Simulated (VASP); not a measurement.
# CaHfO (P-6m2) in VASP: further runs

Runs on CaHfO. Level: PBE. Tasks: single point, relaxation of cell and atoms.

Program: VASP 6.6.1. These are calculated values, not measurements. Logs are shortened: lines on timing, memory, paths and dates and some standing lists are left out, and cuts for length are marked.

### 1 The cell of the first run

The structure is hexagonal, space group P-6m2 (No. 187). The conventional cell has a = 3.602 Å, b = 3.602 Å, c = 6.225 Å, α = 90.00°, β = 90.00°, γ = 120.00°. Within 2.8 Å of Ca (site symmetry -6m2) lie 3 O at 2.08 Å. Within 4.7 Å of Hf (site symmetry -6m2) lie 6 Hf at 3.60 Å and 6 O at 3.74 Å and 6 Ca at 3.74 Å. O (site symmetry -6m2) has 3 Ca at 2.08 Å within 2.8 Å.

The cell was generated, and may not be a known phase.

### 2 Single point, PBE

INCAR

```
SYSTEM = CaHfO
PREC     = Accurate       ! precision mode
ENCUT    = 520            ! plane-wave cutoff, eV
EDIFF    = 1E-6           ! SCF threshold, eV
ISMEAR   = 0              ! smearing method
SIGMA    = 0.1            ! smearing width, eV
LREAL    = .False.        ! projectors in reciprocal space
LASPH    = .True.         ! aspherical terms in the spheres
NELM     = 100            ! most SCF steps
ALGO     = Normal         ! electronic algorithm
ISIF     = 2              ! what is computed and relaxed
LWAVE    = .False.        ! write WAVECAR
LCHARG   = .False.        ! write CHGCAR
GGA      = PE             ! functional
NBANDS   = 20             ! bands
```

KPOINTS

```
regular mesh
0
Gamma
  6 6 6
  0 0 0
```

POSCAR

```
CaHfO
1.0
    3.6018915604     -0.0000000025      0.0000000000
   -1.8009457781      3.1193295942      0.0000000000
    0.0000000000      0.0000000000      6.2246334168
Ca Hf O
1 1 1
Direct
    0.0000000000      0.0000000000      0.5000000000
    0.6666666667      0.3333333333      0.0000000000
    0.3333333333      0.6666666667      0.5000000000
```

Potentials or basis: VASP PAW PBE potentials, release 64 (Ca_sv, Hf_pv, O).

Run with:

```console
$ cat potpaw_PBE.64/Ca_sv/POTCAR potpaw_PBE.64/Hf_pv/POTCAR potpaw_PBE.64/O/POTCAR > POTCAR
$ mpirun -np 1 vasp_std > vasp.out
```

OUTCAR:

```text
SYSTEM = CaHfO
   PREC = Accurate
   ENCUT = 520
   EDIFF = 1E-6
   ISMEAR = 0
   LREAL = .False.
   LASPH = .True.
   NELM = 100
   ISIF = 2
   GGA = PE

 ion  position               nearest neighbor table
   1  0.000  0.000  0.500-   3 2.08   3 2.08   3 2.08
   2  0.667  0.333  0.000-
   3  0.333  0.667  0.500-   1 2.08   1 2.08   1 2.08

  LATTYP: Found a hexagonal cell.
 ALAT       =     3.6018915604
 C/A-ratio  =     1.7281568066

  Lattice vectors:

 A1 = (   3.6018915604,  -0.0000000025,   0.0000000000)
 A2 = (  -1.8009457781,   3.1193295942,   0.0000000000)
 A3 = (   0.0000000000,   0.0000000000,   6.2246334168)

Analysis of symmetry for initial positions (statically):
=====================================================================
 Subroutine PRICEL returns:
 Original cell was already a primitive cell.

 Routine SETGRP: Setting up the symmetry group for a
 hexagonal supercell.

 Subroutine GETGRP returns: Found 12 space group operations
 (whereof 12 operations were pure point group operations)
 out of a pool of 24 trial point group operations.

The static configuration has the point symmetry D_3h.

Analysis of symmetry for dynamics (positions and initial velocities):
=====================================================================
 Subroutine PRICEL returns:
 Original cell was already a primitive cell.

 Routine SETGRP: Setting up the symmetry group for a
 hexagonal supercell.

 Subroutine GETGRP returns: Found 12 space group operations
 (whereof 12 operations were pure point group operations)
 out of a pool of 24 trial point group operations.

The dynamic configuration has the point symmetry D_3h.

 Subroutine INISYM returns: Found 12 space group operations
 (whereof 12 operations are pure point group operations),
 and found     1 'primitive' translations

----------------------------------------------------------------------------------------

                                     Primitive cell

  volume of cell :      69.9368

  direct lattice vectors                    reciprocal lattice vectors
     3.601891560 -0.000000003  0.000000000     0.277631901  0.160290852  0.000000000
    -1.800945778  3.119329594  0.000000000     0.000000000  0.320581705  0.000000000
     0.000000000  0.000000000  6.224633417     0.000000000  0.000000000  0.160652031

  length of vectors
     3.601891560  3.601891560  6.224633417     0.320581705  0.320581705  0.160652031

  position of ions in fractional coordinates (direct lattice)
[... 74 lines left out ...]
   ICHARG =      2    charge: 1-file 2-atom 10-const
   ISPIN  =      1    spin polarized calculation?
   LNONCOLLINEAR =      F non collinear calculations
   LSORBIT =      F    spin-orbit coupling
   LASPH  =      T    aspherical Exc in radial PAW
   ENCUT  =  520.0 eV  38.22 Ry    6.18 a.u.   6.70  6.70 11.57*2*pi/ulx,y,z
   NELM   =    100;   NELMIN=  2; NELMDL= -5     # of ELM steps
   EDIFF  = 0.1E-05   stopping-criterion for ELM
   LREAL  =      F    real-space projection
   EDIFFG = 0.1E-04   stopping-criterion for IOM
   NSW    =      0    number of steps for IOM
   IBRION =     -1    ionic relax: 0-MD 1-quasi-New 2-CG
   NFREE  =      0    steps in history (QN), initial steepest desc. (CG)
   ISIF   =      2    stress and relaxation
   ISYM   =      2    0-nonsym 1-usesym 2-fastsym
   POTIM  = 0.5000    time-step for ionic-motion
   TEBEG  =    0.0;   TEEND  =   0.0 temperature during run
   PSTRESS=    0.0 pullay stress
   NELECT =      26.0000    total number of electrons
   NUPDOWN=      -1.0000    fix difference up-down
   EMIN   =  10.00;   EMAX   =-10.00  energy-range for DOS
   EFERMI =   0.00;   METHOD = LEGACY
   ISMEAR =     0;   SIGMA  =   0.10  broadening in eV -4-tet -1-fermi 0-gaus
   EFERMI_NEDOS =   21; number of points for ismear=-14 and -15
   IALGO  =     38    algorithm
   IMIX   =      4    mixing-type and parameters
     AMIX     =   0.40;   BMIX     =  1.00
     AMIX_MAG =   1.60;   BMIX_MAG =  1.00
  volume/ion in A,a.u.               =      23.31       157.32
  Fermi-wavevector in a.u.,A,eV,Ry     =   1.177147  2.224485 18.853256  1.385675
  Thomas-Fermi vector in A             =   2.313499
   LORBIT       =      0    0 simple, 1 ext, 2 COOP (PROOUT), +10 PAW based schemes
   GGA     = PE    functional components
   LHFCALC =     F    Hartree Fock is set to
   AEXX    =    0.0000 exact exchange contribution
   IVDW    =     0    specifies the selected vdW correction
   LEPSILON=     F    determine dielectric tensor
   LRPA    =     F    only Hartree local field effects (RPA)
 non-spin polarized calculation
 Gauss-broadening in eV      SIGMA  =   0.10
  energy-cutoff  :      520.00
  volume of cell :       69.94
 maximum number of plane-waves:      1919
 NGX is ok and might be reduce to    28

 number of electron      26.0000005 magnetization

 Free energy of the ion-electron system (eV)
  ---------------------------------------------------
  ext. energy  EPLUGINS =         0.00000000
  ---------------------------------------------------
  free energy    TOTEN  =       -18.45453034 eV

  energy without entropy =      -18.43228844  energy(sigma->0) =      -18.44340939

 E-fermi :   2.4781     XC(G=0):  -9.3346

 val. band max:        2.4568553331   @ k =   0.5000  -0.0000   0.0000
 cond. band min:       2.4794336709   @ k =   0.1667   0.1667   0.3333
 fundamental gap:      0.0225783378
 Fermi energy:         2.4780685503

 k-point     1 :       0.0000    0.0000    0.0000
  band No.  band energies     occupation
      1     -35.9422      2.00000
      2     -29.8341      2.00000
      3     -29.3822      2.00000
      4     -29.3822      2.00000
      5     -17.1964      2.00000
      6     -16.9443      2.00000
[... 541 lines left out ...]
     19       8.2252      0.00000
     20       8.3265      0.00000

 [... further k-points ...]
[... 5 lines left out ...]
  --------------------------------------------------------------------------------------
  -------------------------------------------------------------------------------------
  Total        0.1485782      0.1485782      0.1050956     -0.0000000      0.0000000      0.0000000
  in kB        3.4037680      3.4037680      2.4076283     -0.0000000      0.0000000      0.0000000
  external PRESSURE =       3.0717214 kB  Pullay stress =       0.0000000 kB

 VOLUME and BASIS-vectors are now :
 -----------------------------------------------------------------------------
  energy-cutoff  :      520.00
  volume of cell :       69.94
      direct lattice vectors                 reciprocal lattice vectors
     3.601891560 -0.000000003  0.000000000     0.277631901  0.160290852  0.000000000
    -1.800945778  3.119329594  0.000000000     0.000000000  0.320581705  0.000000000
     0.000000000  0.000000000  6.224633417     0.000000000  0.000000000  0.160652031

 POSITION                                       TOTAL-FORCE (eV/Angst)
 -----------------------------------------------------------------------------------
      0.00000      0.00000      3.11232        -0.000000     -0.000000      0.000000
      1.80095      1.03978      0.00000         0.000000     -0.000000      0.000000
      0.00000      2.07955      3.11232         0.000000      0.000000      0.000000
 -----------------------------------------------------------------------------------
    total drift:                               -0.000001      0.000001     -0.000000

  FREE ENERGIE OF THE ION-ELECTRON SYSTEM (eV)
  ---------------------------------------------------
  free  energy   TOTEN  =       -18.4545303389 eV

  energy  without entropy=      -18.4322884398  energy(sigma->0) =      -18.44340939
```

It took 19 s on 1 thread of Intel Xeon 6975P-C (Granite Rapids), shared host; peak memory 0.2 GiB.

Results:

| Quantity | Value |
| --- | --- |
| Free energy | -18.4545 eV |
| Pressure | 0.3 GPa |
| Band gap on the k mesh | zero (bands 13 and 14 overlap by 0.05 eV) |

Stress tensor (GPa, compression positive):
```
0.34 0.00 0.00
0.00 0.34 0.00
0.00 0.00 0.24
```

Caveat: spin-orbit coupling is left out, which moves the levels of the heavy elements.

### 3 Single point, PBE

This run uses another cell than the first one, of 23.73 Å³/atom.

INCAR

```
PREC = Accurate ; ENCUT = 520
EDIFF = 1E-6 ; ISMEAR = 0
SIGMA = 0.1 ; LREAL = F
LASPH = T ; NELM = 60
ALGO = Normal ; ISIF = 2
LWAVE = F ; LCHARG = F
GGA = PE ; NBANDS = 20
```

KPOINTS

```
regular mesh
0
Gamma
  12 12 8
```

POSCAR

```
CaHfO
1.0
    3.5909017890      0.0000000000      0.0000000000
   -1.7954508945      3.1098121717      0.0000000000
    0.0000000000      0.0000000000      6.3740526444
Ca Hf O
1 1 1
Direct
    0.0000000000      0.0000000000      0.5000000000
    0.6666666667      0.3333333333      0.0000000000
    0.3333333333      0.6666666667      0.5000000000
```

Potentials or basis: VASP PAW PBE potentials, release 64 (Ca_sv, Hf_pv, O).

Run with:

```console
$ cat potpaw_PBE.64/Ca_sv/POTCAR potpaw_PBE.64/Hf_pv/POTCAR potpaw_PBE.64/O/POTCAR > POTCAR
$ mpirun -np 1 vasp_std > vasp.out
```

It took 58 s on 1 thread of Intel Xeon 6975P-C (Granite Rapids), shared host; peak memory 0.29 GiB.

The run converged. Its results:

```yaml
Free_energy: -18.4772 eV
Pressure: 0.3 GPa
Band_gap_on_the_k_mesh: zero (bands 13 and 14 overlap by 0.36 eV)
```

Stress tensor (GPa, compression positive):
```
 0.47  0.00  0.00
 0.00  0.47  0.00
 0.00  0.00 -0.14
```

Levels at points of the mesh, in eV from the Fermi level:
```tsv
k point	band 10	band 11	band 12	band 13	band 14	band 15	band 16	band 17
(0.00, 0.00, 0.00)	-2.90	-2.90	-2.81	-0.31	0.99	0.99	2.07	2.24
(0.50, 0.00, 0.00)	-2.95	-1.77	-1.77	-0.06	0.37	0.62	1.60	3.38
(0.00, 0.00, 0.50)	-2.90	-2.90	-2.12	-0.27	0.72	0.97	0.97	2.29
(0.50, 0.00, 0.50)	-2.93	-1.78	-1.61	-0.66	0.42	1.10	1.75	3.15
```

Caveat: spin-orbit coupling is left out, which moves the levels of the heavy elements.

### 4 Relaxation of cell and atoms, PBE

INCAR

```
SYSTEM = CaHfO
PREC = Accurate
ENCUT = 600
EDIFF = 1E-6
ISMEAR = 0
SIGMA = 0.1
LREAL = .False.
LASPH = .True.
NELM = 60
ALGO = Normal
ISIF = 3
LWAVE = .False.
LCHARG = .False.
GGA = PE
IBRION = 2
NSW = 100
EDIFFG = -0.01
```

KPOINTS

```
regular mesh
0
Gamma
  12 12 8
  0 0 0
```

POSCAR

```
CaHfO
1.0
    3.6018915604      0.0000000000      0.0000000000
   -1.8009457802      3.1193295930      0.0000000000
    0.0000000000      0.0000000000      6.2246334168
Ca Hf O
1 1 1
Direct
    0.0000000000      0.0000000000      0.5000000000
    0.6666666667      0.3333333333      0.0000000000
    0.3333333333      0.6666666667      0.5000000000
```

Potentials or basis: VASP PAW PBE potentials, release 64 (Ca_sv, Hf_pv, O).

Run with:

```console
$ cat potpaw_PBE.64/Ca_sv/POTCAR potpaw_PBE.64/Hf_pv/POTCAR potpaw_PBE.64/O/POTCAR > POTCAR
$ mpirun -np 1 vasp_std > vasp.out
```

OUTCAR:

```text
SYSTEM = CaHfO
   PREC = Accurate
   ENCUT = 600
   EDIFF = 1E-6
   ISMEAR = 0
   LREAL = .False.
   LASPH = .True.
   NELM = 60
   ISIF = 3
   GGA = PE
   IBRION = 2
   NSW = 100
   EDIFFG = -0.01

 ion  position               nearest neighbor table
   1  0.000  0.000  0.500-   3 2.08   3 2.08   3 2.08
   2  0.667  0.333  0.000-
   3  0.333  0.667  0.500-   1 2.08   1 2.08   1 2.08

  LATTYP: Found a hexagonal cell.
 ALAT       =     3.6018915604
 C/A-ratio  =     1.7281568066

  Lattice vectors:

 A1 = (   3.6018915604,   0.0000000000,   0.0000000000)
 A2 = (  -1.8009457802,   3.1193295930,   0.0000000000)
 A3 = (   0.0000000000,   0.0000000000,   6.2246334168)

Analysis of symmetry for initial positions (statically):
=====================================================================
 Subroutine PRICEL returns:
 Original cell was already a primitive cell.

 Routine SETGRP: Setting up the symmetry group for a
 hexagonal supercell.

 Subroutine GETGRP returns: Found 12 space group operations
 (whereof 12 operations were pure point group operations)
 out of a pool of 24 trial point group operations.

The static configuration has the point symmetry D_3h.

Analysis of symmetry for dynamics (positions and initial velocities):
=====================================================================
 Subroutine PRICEL returns:
 Original cell was already a primitive cell.

 Routine SETGRP: Setting up the symmetry group for a
 hexagonal supercell.

 Subroutine GETGRP returns: Found 12 space group operations
 (whereof 12 operations were pure point group operations)
 out of a pool of 24 trial point group operations.

The dynamic configuration has the point symmetry D_3h.

 Subroutine INISYM returns: Found 12 space group operations
[... 119 lines left out ...]
     AMIX_MAG =   1.60;   BMIX_MAG =  1.00
  volume/ion in A,a.u.               =      23.31       157.32
  Fermi-wavevector in a.u.,A,eV,Ry     =   1.177147  2.224485 18.853256  1.385675
  Thomas-Fermi vector in A             =   2.313499
   LORBIT       =      0    0 simple, 1 ext, 2 COOP (PROOUT), +10 PAW based schemes
   GGA     = PE    functional components
   LHFCALC =     F    Hartree Fock is set to
   AEXX    =    0.0000 exact exchange contribution
   IVDW    =     0    specifies the selected vdW correction
   LEPSILON=     F    determine dielectric tensor
   LRPA    =     F    only Hartree local field effects (RPA)
 conjugate gradient relaxation of ions
 non-spin polarized calculation
 Gauss-broadening in eV      SIGMA  =   0.10
  energy-cutoff  :      600.00
  volume of cell :       69.94
 maximum number of plane-waves:      2367
 NGX is ok and might be reduce to    30

--------------------------------------- Ionic step        1  -------------------------------------------

 number of electron      25.9999997 magnetization

 Free energy of the ion-electron system (eV)
  ---------------------------------------------------
  ext. energy  EPLUGINS =         0.00000000
  ---------------------------------------------------
  free energy    TOTEN  =       -18.47702895 eV

  energy without entropy =      -18.45950529  energy(sigma->0) =      -18.46826712

------------------------ aborting loop because EDIFF is reached ----------------------------------------

  FORCE on cell =-STRESS in cart. coord.  units (eV):
  Direction    XX          YY          ZZ          XY          YZ          ZX
  --------------------------------------------------------------------------------------
  -------------------------------------------------------------------------------------
  Total        0.0355880      0.0355880      0.2544709      0.0000000      0.0000000      0.0000000
  in kB        0.8152832      0.8152832      5.8296571      0.0000000      0.0000000      0.0000000
  external PRESSURE =       2.4867412 kB  Pullay stress =       0.0000000 kB
[... 172 lines left out ...]
--------------------------------------- Ionic step        6  -------------------------------------------

 number of electron      25.9999999 magnetization

 Free energy of the ion-electron system (eV)
  ---------------------------------------------------
  ext. energy  EPLUGINS =         0.00000000
  ---------------------------------------------------
  free energy    TOTEN  =       -18.47930778 eV

  energy without entropy =      -18.46098485  energy(sigma->0) =      -18.47014631

 E-fermi :   2.3271     XC(G=0):  -9.2436

 val. band max:        2.3249451038   @ k =   0.4167   0.0833   0.0000
 cond. band min:       2.3294792122   @ k =   0.2500   0.2500   0.2500
 fundamental gap:      0.0045341083
 Fermi energy:         2.3270687017

 k-point     1 :       0.0000    0.0000    0.0000
  band No.  band energies     occupation
      1     -36.0253      2.00000
      2     -29.9789      2.00000
      3     -29.5355      2.00000
      4     -29.5355      2.00000
      5     -17.2827      2.00000
      6     -17.0223      2.00000
[... 457 lines left out ...]
      4     -29.5627      2.00000
      5     -18.0932      2.00000
      6     -17.2370      2.00000
[... 9 lines left out ...]
     16       4.0638      0.00000
     17       5.0135      0.00000

 [... further k-points ...]
[... 5 lines left out ...]
  --------------------------------------------------------------------------------------
  -------------------------------------------------------------------------------------
  Total       -0.0295369     -0.0295369     -0.0067314      0.0000000     -0.0000000      0.0000000
  in kB       -0.6641849     -0.6641849     -0.1513670      0.0000000     -0.0000000      0.0000000
  external PRESSURE =      -0.4932456 kB  Pullay stress =       0.0000000 kB
[... 18 lines left out ...]
  FREE ENERGIE OF THE ION-ELECTRON SYSTEM (eV)
  ---------------------------------------------------
  free  energy   TOTEN  =       -18.4793077765 eV

  energy  without entropy=      -18.4609848518  energy(sigma->0) =      -18.47014631

 reached required accuracy - stopping structural energy minimisation
```

Run time: 3.6 min. Hardware: 1 thread of Intel Xeon 6975P-C (Granite Rapids), shared host; peak memory 0.34 GiB.

What came out:

```yaml
Free_energy: -18.4793 eV
Relaxed_volume: 23.75 Å³/atom
Relaxed_cell: a = 3.600 Å, b = 3.600 Å, c = 6.349 Å, α = 90.00°, β = 90.00°, γ = 120.00°
Space_group_after_relaxing_to_0.1_Å: P-6m2 (No. 187)
Energy_gained_by_relaxing: 0.8 meV/atom
Ionic_steps: 6
Pressure_after_relaxing: 0.0 GPa
Band_gap_on_the_k_mesh: zero (bands 13 and 14 overlap by 0.35 eV)
```

The path:
| step | energy change (eV) | largest force (eV/Å) | pressure (GPa) | volume (Å³) |
| --- | --- | --- | --- | --- |
| 1 | 0.0000 | 0.0000 | 0.25 | 69.94 |
| 2 | -0.0009 | 0.0000 | 0.08 | 70.30 |
| 3 | -0.0016 | 0.0000 | -0.31 | 71.12 |
| 4 | -0.0020 | 0.0000 | -0.23 | 71.17 |
| 5 | -0.0023 | 0.0000 | -0.06 | 71.25 |
| 6 | -0.0023 | 0.0000 | -0.05 | 71.25 |

Final structure:
```
CELL_PARAMETERS angstrom
3.59990 0.00000 0.00000
-1.79995 3.11760 0.00000
0.00000 0.00000 6.34855
ATOMIC_POSITIONS crystal
Ca 0.00000 0.00000 0.50000
Hf 0.66667 0.33333 0.00000
O 0.33333 0.66667 0.50000
```

Levels at points of the mesh, in eV from the Fermi level:
| k point | band 9 | band 10 | band 11 | band 12 | band 13 | band 14 | band 15 | band 16 | band 17 |
| --- | --- | --- | --- | --- | --- | --- | --- | --- | --- |
| (0.00, 0.00, 0.00) | -4.70 | -2.91 | -2.91 | -2.82 | -0.31 | 0.98 | 0.98 | 2.10 | 2.21 |
| (0.50, 0.00, 0.00) | -3.12 | -2.97 | -1.80 | -1.76 | -0.05 | 0.35 | 0.60 | 1.57 | 3.36 |
| (0.00, 0.00, 0.50) | -4.86 | -2.92 | -2.92 | -2.11 | -0.27 | 0.71 | 0.96 | 0.96 | 2.26 |
| (0.50, 0.00, 0.50) | -3.10 | -2.96 | -1.81 | -1.60 | -0.66 | 0.40 | 1.10 | 1.73 | 3.13 |

Caveat: spin-orbit coupling is left out, which moves the levels of the heavy elements.

(Part 1 of 2 ends here.)

The gap in the log of VASP goes by the Fermi energy; the results here count the filled bands.